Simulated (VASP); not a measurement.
# C (P6_3/mmc) in VASP: notebook, part 2 of 2

VASP 6.6.1. The steps go on from the part before.

### 3 Single point, PBEsol+D3(BJ) (7.78 Å³/atom)

INCAR reads:

```
PREC = Accurate
ENCUT = 520
EDIFF = 1E-6
ISMEAR = 0
SIGMA = 0.15
LREAL = F
LASPH = T
NELM = 100
ALGO = Normal
ISIF = 2
LWAVE = F
LCHARG = T
GGA = PS
IVDW = 12
LELF = T
LVHAR = T
NBANDS = 16
```

KPOINTS reads:

```
Automatic mesh
0
Gamma
  21 21 8
```

POSCAR reads:

```
C
1.0
    2.2830702627      0.0000000000      0.0000000000
   -1.1415351313      1.9771968461      0.0000000000
    0.0000000000      0.0000000000      6.8948721932
C
4
Direct
    0.0000000000      0.0000000000      0.0025000000
    0.0000000000      0.0000000000      0.5025000000
    0.3333333333      0.6666666667      0.0025000000
    0.6666666667      0.3333333333      0.5025000000
```

Potentials or basis: VASP PAW PBE potentials, release 64 (C).

Command:

```
$ cat potpaw_PBE.64/C/POTCAR > POTCAR
$ mpirun -np 1 vasp_std > vasp.out
```

OUTCAR:

```text
PREC = Accurate
   ENCUT = 520
   EDIFF = 1E-6
   ISMEAR = 0
   LREAL = F
   LASPH = T
   NELM = 100
   ISIF = 2
   GGA = PS
   IVDW = 12
 IVDW          = 12

 ion  position               nearest neighbor table
   1  0.000  0.000  0.002-   3 1.32   3 1.32   3 1.32
   2  0.000  0.000  0.502-   4 1.32   4 1.32   4 1.32
   3  0.333  0.667  0.002-   1 1.32   1 1.32   1 1.32
   4  0.667  0.333  0.502-   2 1.32   2 1.32   2 1.32

  LATTYP: Found a hexagonal cell.
 ALAT       =     2.2830702627
 C/A-ratio  =     3.0199999999

  Lattice vectors:

 A1 = (   2.2830702627,   0.0000000000,   0.0000000000)
 A2 = (  -1.1415351313,   1.9771968461,   0.0000000000)
 A3 = (   0.0000000000,   0.0000000000,   6.8948721932)

Analysis of symmetry for initial positions (statically):
=====================================================================
 Subroutine PRICEL returns:
 Original cell was already a primitive cell.

 Routine SETGRP: Setting up the symmetry group for a
 hexagonal supercell.

 Subroutine GETGRP returns: Found 24 space group operations
 (whereof  6 operations were pure point group operations)
 out of a pool of 24 trial point group operations.

The static configuration has the point symmetry C_3v.
 The point group associated with its full space group is D_6h.

Analysis of symmetry for dynamics (positions and initial velocities):
=====================================================================
 Subroutine PRICEL returns:
 Original cell was already a primitive cell.

 Routine SETGRP: Setting up the symmetry group for a
 hexagonal supercell.

 Subroutine GETGRP returns: Found 24 space group operations
 (whereof  6 operations were pure point group operations)
 out of a pool of 24 trial point group operations.

[... 122 lines left out ...]
   IALGO  =     38    algorithm
   IMIX   =      4    mixing-type and parameters
     AMIX     =   0.40;   BMIX     =  1.00
     AMIX_MAG =   1.60;   BMIX_MAG =  1.00
  volume/ion in A,a.u.               =       7.78        52.51
  Fermi-wavevector in a.u.,A,eV,Ry     =   1.311444  2.478269 23.400454  1.719885
  Thomas-Fermi vector in A             =   2.441905
   LORBIT       =      0    0 simple, 1 ext, 2 COOP (PROOUT), +10 PAW based schemes
   GGA     = PS    functional components
   LHFCALC =     F    Hartree Fock is set to
   AEXX    =    0.0000 exact exchange contribution
   IVDW    =    12    specifies the selected vdW correction
   LEPSILON=     F    determine dielectric tensor
   LRPA    =     F    only Hartree local field effects (RPA)
 non-spin polarized calculation
 Gauss-broadening in eV      SIGMA  =   0.15
  energy-cutoff  :      520.00
  volume of cell :       31.12
 maximum number of plane-waves:       866
 NGX is ok and might be reduce to    18

 number of electron      15.9999996 magnetization

 Free energy of the ion-electron system (eV)
  ---------------------------------------------------
  ext. energy  EPLUGINS =         0.00000000
  ---------------------------------------------------
  free energy    TOTEN  =       -36.83582866 eV

  energy without entropy =      -36.83493290  energy(sigma->0) =      -36.83538078

 E-fermi :   5.7921     XC(G=0): -10.8014

 val. band max:        5.7920021077   @ k =   0.3333   0.3333   0.2500
 cond. band min:       5.7990119270   @ k =   0.3333   0.3333   0.3750
 fundamental gap:      0.0070098194
 Fermi energy:         5.7921254925

 k-point     1 :       0.0000    0.0000    0.0000
  band No.  band energies     occupation
      1     -15.6938      2.00000
      2     -15.4713      2.00000
      3      -4.2826      2.00000
      4      -2.6937      2.00000
      5       2.9902      2.00000
      6       2.9902      2.00000
[... 433 lines left out ...]
      3      -2.1159      2.00000
      4      -1.6272      2.00000
      5      -1.5775      2.00000
      6      -0.6271      2.00000
[... 8 lines left out ...]
     15      20.8328      0.00000
     16      20.9867      0.00000

 [... further k-points ...]

------------------------ aborting loop because EDIFF is reached ----------------------------------------

 Edisp (eV)   -0.38931

 E8    (eV) :    -0.1893

  FORCE on cell =-STRESS in cart. coord.  units (eV):
  Direction    XX          YY          ZZ          XY          YZ          ZX
  --------------------------------------------------------------------------------------
  -------------------------------------------------------------------------------------
  Total      24.42423    24.42423    -0.34174     0.00000     0.00000     0.00000
  in kB    1257.29159  1257.29159   -17.59158     0.00000     0.00000     0.00000
  external pressure =      832.33 kB  Pullay stress =        0.00 kB

 VOLUME and BASIS-vectors are now :
 -----------------------------------------------------------------------------
  energy-cutoff  :      520.00
  volume of cell :       31.12
      direct lattice vectors                 reciprocal lattice vectors
     2.283070263  0.000000000  0.000000000     0.438006669  0.252883268  0.000000000
    -1.141535131  1.977196846  0.000000000     0.000000000  0.505766536  0.000000000
     0.000000000  0.000000000  6.894872193     0.000000000  0.000000000  0.145035321

 POSITION                                       TOTAL-FORCE (eV/Angst)
 -----------------------------------------------------------------------------------
      0.00000      0.00000      0.01724        -0.000000      0.000000     -0.000000
      0.00000      0.00000      3.46467         0.000000     -0.000000      0.000000
     -0.00000      1.31813      0.01724        -0.000000      0.000000      0.000000
      1.14154      0.65907      3.46467         0.000000      0.000000      0.000000
 -----------------------------------------------------------------------------------
    total drift:                               -0.000000     -0.000000      0.000016

  FREE ENERGIE OF THE ION-ELECTRON SYSTEM (eV)
  ---------------------------------------------------
  free  energy   TOTEN  =       -37.2251411441 eV

  energy  without entropy=      -37.2242453853  energy(sigma->0) =      -37.22469326
```

OSZICAR:

```text
N       E                     dE             d eps       ncg     rms          rms(c)
DAV:   1     0.344470747464E+02    0.34447E+02   -0.83408E+03  7688   0.955E+02
DAV:   2    -0.388348420070E+02   -0.73282E+02   -0.66632E+02 10712   0.198E+02
DAV:   3    -0.413895057683E+02   -0.25547E+01   -0.25401E+01 10064   0.340E+01
DAV:   4    -0.414072169969E+02   -0.17711E-01   -0.17709E-01  9552   0.347E+00
DAV:   5    -0.414074407980E+02   -0.22380E-03   -0.22379E-03 10040   0.368E-01    0.120E+01
DAV:   6    -0.379121327448E+02    0.34953E+01   -0.23367E+00  8696   0.101E+01    0.695E+00
DAV:   7    -0.368254696073E+02    0.10867E+01   -0.28052E+00  9376   0.112E+01    0.215E+00
DAV:   8    -0.368411091102E+02   -0.15640E-01   -0.13990E-01  8856   0.232E+00    0.681E-01
DAV:   9    -0.368357415460E+02    0.53676E-02   -0.62321E-03  9352   0.559E-01    0.207E-01
DAV:  10    -0.368358181993E+02   -0.76653E-04   -0.15596E-03  9520   0.257E-01    0.141E-01
DAV:  11    -0.368358267106E+02   -0.85113E-05   -0.60280E-05  9072   0.540E-02    0.146E-02
DAV:  12    -0.368358283396E+02   -0.16290E-05   -0.18249E-06  9720   0.949E-03    0.129E-02
DAV:  13    -0.368358286609E+02   -0.32128E-06   -0.62511E-07  6880   0.624E-03
   1 F= -.37225141E+02 E0= -.37224693E+02  d E =-.895759E-03
```

Run time: 81 s. Hardware: 1 thread of AMD EPYC 7R13 (Zen 3), shared host; peak memory 0.19 GiB.

What came out:

* Free energy: -37.2251 eV
* Pressure: 83.2 GPa
* Band gap on the k mesh: zero (bands 8 and 9 overlap by 0.02 eV)
* Dispersion energy per atom: -0.097 eV

Caveat: the stress differs along the axes, from -2 to 126 GPa; the PAW data sets were made with another functional, which shifts forces and pressure a little.

### 4 Single point, PBEsol+D3(BJ) (7.78 Å³/atom)

INCAR reads:

```
ALGO = Normal
EDIFF = 1E-6
ENCUT = 520
GGA = PS
ISIF = 2
ISMEAR = 0
IVDW = 12
LASPH = T
LCHARG = F
LREAL = F
LWAVE = F
NBANDS = 16
NELM = 80
PREC = Accurate
SIGMA = 0.15
```

KPOINTS reads:

```
k-points
0
Gamma
  21 21 8
```

POSCAR reads:

```
C
1.0
    2.3958743708      0.0000000000      0.0000000000
   -1.1979371854      2.0748880694      0.0000000000
    0.0000000000      0.0000000000      6.2608989058
C
4
Direct
    0.0000000000      0.0000000000      0.0025000000
    0.0000000000      0.0000000000      0.5025000000
    0.3333333333      0.6666666667      0.0025000000
    0.6666666667      0.3333333333      0.5025000000
```

Potentials or basis: VASP PAW PBE potentials, release 64 (C).

Command:

```
$ cat potpaw_PBE.64/C/POTCAR > POTCAR
$ mpirun -np 1 vasp_std > vasp.out
```

OUTCAR:

```text
EDIFF = 1E-6
   ENCUT = 520
   GGA = PS
   ISIF = 2
   ISMEAR = 0
   IVDW = 12
   LASPH = T
   LREAL = F
   NELM = 80
   PREC = Accurate
 IVDW          = 12

 ion  position               nearest neighbor table
   1  0.000  0.000  0.002-   3 1.38   3 1.38   3 1.38
   2  0.000  0.000  0.502-   4 1.38   4 1.38   4 1.38
[... 660 lines left out ...]

 Edisp (eV)   -0.46176

 E8    (eV) :    -0.2245

  FORCE on cell =-STRESS in cart. coord.  units (eV):
  Direction    XX          YY          ZZ          XY          YZ          ZX
  --------------------------------------------------------------------------------------
  -------------------------------------------------------------------------------------
  Total       8.16913     8.16913     0.44370     0.00000     0.00000     0.00000
  in kB     420.52434   420.52434    22.84037     0.00000     0.00000     0.00000
  external pressure =      287.96 kB  Pullay stress =        0.00 kB

 VOLUME and BASIS-vectors are now :
 -----------------------------------------------------------------------------
  energy-cutoff  :      520.00
  volume of cell :       31.12
      direct lattice vectors                 reciprocal lattice vectors
     2.395874371  0.000000000  0.000000000     0.417384155  0.240976854  0.000000000
    -1.197937185  2.074888069  0.000000000     0.000000000  0.481953709  0.000000000
     0.000000000  0.000000000  6.260898906     0.000000000  0.000000000  0.159721474

 POSITION                                       TOTAL-FORCE (eV/Angst)
 -----------------------------------------------------------------------------------
      0.00000      0.00000      0.01565        -0.000000     -0.000000      0.000000
      0.00000      0.00000      3.14610         0.000000     -0.000000     -0.000000
     -0.00000      1.38326      0.01565         0.000000     -0.000000      0.000000
      1.19794      0.69163      3.14610        -0.000000      0.000000     -0.000000
 -----------------------------------------------------------------------------------
    total drift:                                0.000000      0.000000      0.000000

  FREE ENERGIE OF THE ION-ELECTRON SYSTEM (eV)
  ---------------------------------------------------
  free  energy   TOTEN  =       -38.7882224211 eV

  energy  without entropy=      -38.7873786517  energy(sigma->0) =      -38.78780054
```

stdout:

```text
POSCAR found type information on POSCAR C
 POSCAR found :  1 types and       4 ions
 scaLAPACK will be used
 -----------------------------------------------------------------------------
|                                                                             |
|                                                                             |
|     You enforced a specific xc type in the INCAR file but a different       |
|     I HOPE YOU KNOW WHAT YOU ARE DOING!                                     |
|                                                                             |
 -----------------------------------------------------------------------------

 LDA part: xc-table for (Slater+PW92), standard interpolation
 POSCAR, INCAR and KPOINTS ok, starting setup
 FFT: planning ... GRIDC
 FFT: planning ... GRID_SOFT
 FFT: planning ... GRID
 WAVECAR not read
 entering main loop
```

It took 88 s on 1 thread of AMD EPYC 7R13 (Zen 3), shared host; peak memory 0.18 GiB.

Results:

| Item | Value |
| --- | --- |
| Free energy | -38.7882 eV |
| Pressure | 28.8 GPa |
| Band gap on the k mesh | zero (bands 8 and 9 overlap by 0.06 eV) |
| Dispersion energy per atom | -0.115 eV |

Stress tensor (GPa, compression positive):
```
42.05  0.00  0.00
 0.00 42.05  0.00
 0.00  0.00  2.28
```

Caveat: the stress differs along the axes, from 2 to 42 GPa; the PAW data sets were made with another functional, which shifts forces and pressure a little.

### 5 Single point, PBEsol+D3(BJ) (7.78 Å³/atom)

INCAR reads:

```
  PREC = Accurate
  ENCUT = 520
  EDIFF = 1E-6
  ISMEAR = 0
  SIGMA = 0.15
  LREAL = False
  LASPH = True
  NELM = 80
  ALGO = Normal
  ISIF = 2
  LWAVE = False
  LCHARG = True
  GGA = PS
  IVDW = 12
  LELF = True
  LVHAR = True
  NBANDS = 16
```

KPOINTS reads:

```
Automatic mesh
0
Gamma
  21 21 8
```

POSCAR reads:

```
C
1.0
    2.3576713737      0.0000000000      0.0000000000
   -1.1788356869      2.0418033034      0.0000000000
    0.0000000000      0.0000000000      6.4654422082
C
4
Direct
    0.0000000000      0.0000000000      0.0025000000
    0.0000000000      0.0000000000      0.5025000000
    0.3333333333      0.6666666667      0.0025000000
    0.6666666667      0.3333333333      0.5025000000
```

Command:

```
$ cat potpaw_PBE.64/C/POTCAR > POTCAR
$ mpirun -np 1 vasp_std > vasp.out
```

Wall time 91 s (1 thread of AMD EPYC 7R13 (Zen 3), shared host); peak memory 0.18 GiB.

Results (log left out):

| Property | Result |
| --- | --- |
| Free energy | -38.4489 eV |
| Pressure | 46.4 GPa |
| Band gap on the k mesh | zero (bands 8 and 9 overlap by 0.04 eV) |
| Dispersion energy per atom | -0.108 eV |

Stress tensor (GPa, compression positive):
```
69.39  0.00  0.00
 0.00 69.39  0.00
 0.00  0.00  0.43
```

Levels at points of the mesh, in eV from the Fermi level:
```
           k point  band 6  band 7  band 8  band 9  band 10  band 11
(0.00, 0.00, 0.00)   -2.87   -2.85   -2.85    3.84     9.24     9.24
(0.00, 0.00, 0.50)   -2.86   -2.86   -2.86    6.79     6.79     9.27
```

Caveat: the stress differs along the axes, from 0 to 69 GPa; the PAW data sets were made with another functional, which shifts forces and pressure a little.

### 6 Single point, PBEsol+D3(BJ) (7.78 Å³/atom)

INCAR reads:

```
PREC = Accurate
ENCUT = 520
EDIFF = 1E-6
ISMEAR = 0
SIGMA = 0.15
LREAL = False
LASPH = True
NELM = 60
ALGO = Normal
ISIF = 2
LWAVE = False
LCHARG = True
GGA = PS
IVDW = 12
LELF = True
LVHAR = True
NBANDS = 16
```

KPOINTS reads:

```
regular mesh
0
Gamma
  21 21 8
```

POSCAR reads:

```
C
1.0
    2.3387773824      0.0000000000      0.0000000000
   -1.1693886912      2.0254406269      0.0000000000
    0.0000000000      0.0000000000      6.5703273003
C
4
Direct
    0.0000000000      0.0000000000      0.0025000000
    0.0000000000      0.0000000000      0.5025000000
    0.3333333333      0.6666666667      0.0025000000
    0.6666666667      0.3333333333      0.5025000000
```

Potentials or basis: VASP PAW PBE potentials, release 64 (C).

Command:

```
$ cat potpaw_PBE.64/C/POTCAR > POTCAR
$ mpirun -np 1 vasp_std > vasp.out
```

Run time: 96 s. Hardware: 1 thread of AMD EPYC 7R13 (Zen 3), shared host; peak memory 0.19 GiB.

It converged, with:

```
Free energy                : -38.2107 eV
Pressure                   : 55.4 GPa
Band gap on the k mesh     : zero (bands 8 and 9 overlap by 0.03 eV)
Dispersion energy per atom : -0.105 eV
```

Stress tensor (GPa, compression positive):
```
83.17  0.00  0.00
 0.00 83.17  0.00
 0.00  0.00 -0.27
```

Levels at points of the mesh, in eV from the Fermi level:
```csv
k point,band 6,band 7,band 8,band 9,band 10,band 11
"(0.00, 0.00, 0.00)",-2.86,-2.84,-2.84,3.58,9.41,9.41
"(0.00, 0.00, 0.50)",-2.85,-2.85,-2.85,6.40,6.40,9.44
```

Caveat: the stress differs along the axes, from -0 to 83 GPa; the PAW data sets were made with another functional, which shifts forces and pressure a little.

### 7 The runs side by side

| cell | gap on the mesh (eV) | pressure (GPa) |
| --- | --- | --- |
| a = 2.320, b = 2.320, c = 6.677 Å, angles 90.0, 90.0, 120.0°, 4 atoms | none | 64.4 |
| a = 2.283, b = 2.283, c = 6.895 Å, angles 90.0, 90.0, 120.0°, 4 atoms | none | 83.2 |
| a = 2.396, b = 2.396, c = 6.261 Å, angles 90.0, 90.0, 120.0°, 4 atoms | none | 28.8 |
| a = 2.358, b = 2.358, c = 6.465 Å, angles 90.0, 90.0, 120.0°, 4 atoms | none | 46.4 |
| a = 2.339, b = 2.339, c = 6.570 Å, angles 90.0, 90.0, 120.0°, 4 atoms | none | 55.4 |

Alike in all rows: task single point; level PBEsol+D3(BJ); potentials or basis VASP PAW PBE potentials, release 64 (C); no spin polarisation; k mesh 21 × 21 × 8; cutoff (eV) 520; smearing gaussian 0.15 eV.

Caveats: the PAW data sets were made with another functional, which shifts forces and pressure a little; the stress differs along the axes, from -1 to 97 GPa (at least some runs); the stress differs along the axes, from -2 to 126 GPa (at least some runs); the stress differs along the axes, from 2 to 42 GPa (at least some runs); the stress differs along the axes, from 0 to 69 GPa (at least some runs); the stress differs along the axes, from -0 to 83 GPa (at least some runs).

Total energies depend on the potentials used, so only differences within one code and one set of settings carry meaning.
